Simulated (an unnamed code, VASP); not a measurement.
RuS: VASP beside the unnamed code

```
Ru S
1.0
     0.00000    2.44864    2.44864
     2.44864    0.00000    2.44864
     2.44864    2.44864    0.00000
Ru S
1 1
Direct
  0.50000 0.50000 0.50000
  0.00000 0.00000 0.00000
```

Alike in both runs: task single point; functional r2SCAN; k mesh 12 × 12 × 12; occupations gaussian, width 0.05 eV; no spin polarisation.

```csv
,VASP,unnamed code
version,VASP 6.6.1,unnamed code
potentials or method,"VASP PAW PBE potentials, release 64 (Ru_pv, S)","scalar-relativistic, plane waves, PAW"
plane-wave cutoff (eV),520,500
valence electrons in the cell,20,22
```

The unnamed code gave:

| Property | Result |
| --- | --- |
| gap on the k mesh at the Fermi level (eV) | none |
| pressure (GPa) | 0.1 |

**Question.** Estimate VASP's values.

**Answer.** gap on the k mesh at the Fermi level (eV): none; pressure (GPa): 0.3.

VASP's potentials were made for PBE, not for r2SCAN. A gap of «none» marks a metal or a gap that the smearing closes. VASP's potentials hold 20 valence electrons a cell and the unnamed code's 22, so a difference there can come from the potentials and not from the codes.

Run times:

- unnamed code: 2.4 s of wall time on 2 threads of an Arm Neoverse V2, started by `dft run input.yaml --threads 2 --pin off --max-ram 2662MiB --backend cpu --events-out ev --progress --plain --runs-dir out`.

Each time is that of a single run on a shared host, so it is rough. A time includes anything else that the run computed. The unnamed code was a development build. These times show the scale of the cost.
